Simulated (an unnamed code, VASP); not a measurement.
# SiC: VASP beside the unnamed code

INCAR

```
PREC = Accurate ; ENCUT = 520
EDIFF = 1E-7 ; ISMEAR = 0
SIGMA = 0.02 ; LREAL = False
LASPH = True ; NELM = 120
ALGO = Normal ; ISIF = 2
LWAVE = False ; LCHARG = False
GGA = CA ; IBRION = 2
NSW = 60 ; EDIFFG = -0.002
GGA_COMPAT = False ; NELMIN = 4
```

File KPOINTS:

```
regular mesh
0
Gamma
  10 10 10
```

Contents of POSCAR:

```
SiC
1.0
   -0.0140111260      2.1721676711      2.1861787971
    2.1721676711     -0.0140111260      2.1861787971
    2.1581565452      2.1581565452      0.0000000000
Si C
1 1
Direct
   -0.0006011847     -0.0006011847      0.0006011847
    0.2506011847      0.2506011847      0.2493988153
```

Input for the unnamed code:

```yaml
crystal:
  lattice:
    - [-0.014011126, 2.1721676711, 2.1861787971]
    - [2.1721676711, -0.014011126, 2.1861787971]
    - [2.1581565452, 2.1581565452, 0.0]
  atoms:
    - { symbol: Si, position: [-0.0006011847, -0.0006011847, 0.0006011847] }
    - { symbol: C, position: [0.2506011847, 0.2506011847, 0.2493988153] }
basis:
  ecutwfc: 420
kpoints:
  mp_grid: { grid: [10, 10, 10] }
hamiltonian:
  xc: lda
  pseudopotentials: { kind: paw, paw: { folder: soft_1 } }
scf:
  occupations: { method: gaussian, width: 0.02 }
output:
  forces: true
  stress: true
  eigenvalues: true
relax:
  adjacent_minimum: "off"
  f_tol: 0.002
  max_steps: 40
```

Change from the starting cell: strained cell.

Alike in both runs: task relaxation of the atoms; functional LDA; k mesh 10 × 10 × 10; occupations gaussian, width 0.02 eV; no spin polarisation.

|  | VASP | unnamed code |
| --- | --- | --- |
| version | VASP 6.6.1 | unnamed code |
| potentials or method | VASP PAW LDA potentials, release 64 (Si, C), cutoff 520 eV | scalar-relativistic, plane waves, PAW |
| valence electrons in the cell | 8 | 8 |

|  | VASP | unnamed code | unnamed code less VASP |
| --- | --- | --- | --- |
| gap on the k mesh at the Fermi level, each at its own relaxed structure (eV) | 1.20 | 1.22 | +0.013 |

LDA's correlation is that of Perdew and Zunger in VASP and of Perdew and Wang (1992) in the unnamed code. The unnamed code's warnings: stress scf threshold loose.

Noted on VASP's run: the relaxation stopped at its first step, so nothing moved.

Time and hardware:

|  | VASP | unnamed code |
| --- | --- | --- |
| wall time | not given | 1.8 s |
| run on | 1 core | 4 threads |
| processor | Intel Xeon 6975P-C (Granite Rapids) | Arm Neoverse V2 |
| launch command | `mpirun -np 1 vasp_std > vasp.out` | `dft run input.yaml --threads 4 --pin off --max-ram 10240MiB --backend cpu --events-out ev --progress --plain --runs-dir out` |

Each time is that of a single run on a host shared with other jobs, which can slow it. The unnamed code's time covers its whole relaxation, of 2 steps. The unnamed code was a development build. These times show the scale of the cost.
